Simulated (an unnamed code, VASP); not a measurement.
**SnO2: VASP beside the unnamed code**

Contents of INCAR:

```
SYSTEM = SnO2
PREC     = Accurate       ! precision mode
ENCUT    = 520            ! plane-wave cutoff, eV
EDIFF    = 1E-6           ! SCF threshold, eV
ISMEAR   = -1             ! smearing method
SIGMA    = 0.05           ! smearing width, eV
LREAL    = .FALSE.        ! projectors in reciprocal space
LASPH    = .TRUE.         ! aspherical terms in the spheres
NELM     = 100            ! most SCF steps
ALGO     = Normal         ! electronic algorithm
ISIF     = 2              ! what is computed and relaxed
LWAVE    = .FALSE.        ! write WAVECAR
LCHARG   = .FALSE.        ! write CHGCAR
GGA      = PE             ! functional
IBRION   = 2              ! ionic algorithm
NSW      = 60             ! ionic steps
EDIFFG   = -0.01          ! ionic threshold
KPAR     = 4
```

File KPOINTS:

```
regular mesh
0
G
  4 4 4
  0 0 0
```

POSCAR

```
SnO2
1.0
    5.1752560000     -0.0517525600      0.0000000000
   -0.0517525600      5.1752560000      0.0000000000
    0.0000000000      0.0000000000      5.1752560000
Sn O
4 8
Direct
    0.0000000000      0.0000000000      0.0000000000
    0.5000000000      0.0000000000      0.5000000000
    0.5000000000      0.5000000000      0.0000000000
    0.0000000000      0.5000000000      0.5000000000
    0.6610980000      0.8389020000      0.1610980000
    0.8389020000      0.1610980000      0.6610980000
    0.1610980000      0.6610980000      0.8389020000
    0.3389020000      0.3389020000      0.3389020000
    0.6610980000      0.6610980000      0.6610980000
    0.8389020000      0.3389020000      0.1610980000
    0.1610980000      0.8389020000      0.3389020000
    0.3389020000      0.1610980000      0.8389020000
```

Contents of input.yaml:

```yaml
crystal:
  lattice:
    - [5.175256, -0.05175256, 0.0]
    - [-0.05175256, 5.175256, 0.0]
    - [0.0, 0.0, 5.175256]
  atoms:
    - { symbol: Sn, position: [0.0, 0.0, 0.0] }
    - { symbol: Sn, position: [0.5, 0.0, 0.5] }
    - { symbol: Sn, position: [0.5, 0.5, 0.0] }
    - { symbol: Sn, position: [0.0, 0.5, 0.5] }
    - { symbol: O, position: [0.661098, 0.838902, 0.161098] }
    - { symbol: O, position: [0.838902, 0.161098, 0.661098] }
    - { symbol: O, position: [0.161098, 0.661098, 0.838902] }
    - { symbol: O, position: [0.338902, 0.338902, 0.338902] }
    - { symbol: O, position: [0.661098, 0.661098, 0.661098] }
    - { symbol: O, position: [0.838902, 0.338902, 0.161098] }
    - { symbol: O, position: [0.161098, 0.838902, 0.338902] }
    - { symbol: O, position: [0.338902, 0.161098, 0.838902] }
hamiltonian:
  xc: pbe
  pseudopotentials: { kind: paw }
kpoints:
  mp_grid: { grid: [4, 4, 4] }
scf:
  occupations: { method: fermi_dirac, width: 0.05 }
output:
  forces: true
  stress: true
  eigenvalues: true
relax:
  f_tol: 0.01
  max_steps: 40
```

Alike in both runs: task relaxation of the atoms; functional PBE; k mesh 4 × 4 × 4; occupations fermi-dirac, width 0.05 eV; no spin polarisation.

```csv
,VASP,unnamed code
version,VASP 6.6.1,unnamed code
potentials or method,"VASP PAW PBE potentials, release 64 (Sn_d, O)",unnamed-code PAW
plane-wave cutoff (eV),520,420
valence electrons in the cell,104,104
```

|  | VASP | unnamed code | unnamed code less VASP |
| --- | --- | --- | --- |
| gap on the k mesh at the Fermi level, each at its own relaxed structure (eV) | 0.53 | 0.54 | +0.008 |

Run times:

- unnamed code: 14 s of wall time on 4 threads of an Arm Neoverse V2, started by `dft run input.yaml --threads 4 --pin off --max-ram 11264MiB --backend cpu --events-out ev --progress --plain --runs-dir out`.

Each run was timed once on a shared host, so it is rough. The unnamed code's time covers its whole relaxation, of 3 steps. The unnamed code was a development build.
